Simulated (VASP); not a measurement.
Set up this calculation in VASP 6.6.1, as the native input.

```yaml
Task: single point
Functional: PBE-based screened hybrid with 25 % exact exchange
Potentials_or_basis: VASP PAW PBE potentials, release 64 (Pb_d, S)
Cutoff: 520 eV
k_mesh: 4 × 4 × 3
Occupations: fermi-dirac, width 0.05 eV
Spin: no spin polarisation
Dipole_correction: no
Grid_for_exact_exchange_PRECFOCK: Normal
Share_of_exact_exchange: 0.25
Further_INCAR_settings: ALGO = Normal; EDIFF = 1e-07; NBANDS = 28
Screening_parameter: 0.3 1/Å
```

PbS:

```
Pb S
1.0
     2.07995   -5.99130    0.00000
     2.07995    5.99130    0.00000
     0.00000    0.00000    4.27932
Pb S
2 2
Direct
  0.13056 0.86944 0.25000
  0.86944 0.13056 0.75000
  0.35480 0.64520 0.25000
  0.64520 0.35480 0.75000
```

These files were run (other wordings do the same):

POSCAR

```
PbS
1.0
    2.0799526950     -5.9912968650      0.0000000000
    2.0799526950      5.9912968650      0.0000000000
    0.0000000000      0.0000000000      4.2793209400
Pb S
2 2
Direct
    0.1305633500      0.8694366500      0.2500000000
    0.8694366500      0.1305633500      0.7500000000
    0.3547970900      0.6452029100      0.2500000000
    0.6452029100      0.3547970900      0.7500000000
```

INCAR.step1

```
SYSTEM = PbS
PREC = Accurate
ENCUT = 520
EDIFF = 1E-5
ISMEAR = -1
SIGMA = 0.05
LREAL = .False.
LASPH = .True.
NELM = 80
ALGO = Normal
ISIF = 2
LWAVE = .True.
LCHARG = .False.
NBANDS = 28
GGA = PE
KPAR = 2
```

INCAR.step2

```
SYSTEM = PbS
PREC = Accurate
ENCUT = 520
EDIFF = 1E-7
ISMEAR = -1
SIGMA = 0.05
LREAL = .False.
LASPH = .True.
NELM = 80
ALGO = Normal
ISIF = 2
LWAVE = .False.
LCHARG = .False.
GGA = PE
LHFCALC = .True.
AEXX = 0.25
HFSCREEN = 0.3
PRECFOCK = Normal
NBANDS = 28
ISTART = 1
KPAR = 2
```

KPOINTS

```
Automatic mesh
0
Gamma
  4 4 3
  0 0 0
```

Potentials or basis: VASP PAW PBE potentials, release 64 (Pb_d, S).

Command:

```bash
$ cat potpaw_PBE.64/Pb_d/POTCAR potpaw_PBE.64/S/POTCAR > POTCAR
$ cp INCAR.step1 INCAR
$ mpirun -np 2 vasp_std > vasp.out
$ cp INCAR.step2 INCAR
$ mpirun -np 2 vasp_std > vasp.out
```

Results of the run:

```
Pressure               : -0.3 GPa
Largest force          : 0.114 eV/Å
Band gap on the k mesh : 1.61 eV (least direct gap 1.84 eV)
```

Caveat: the k points lie up to 0.49 Å⁻¹ apart; the PAW data sets were made with another functional, which shifts forces and pressure a little; spin-orbit coupling is left out, which moves the levels of the heavy elements.

Wall time 84 min on 2 MPI ranks on AMD EPYC 7R13 Processor (Zen 3), with other jobs on the host, peak memory 0.37 GiB a rank.
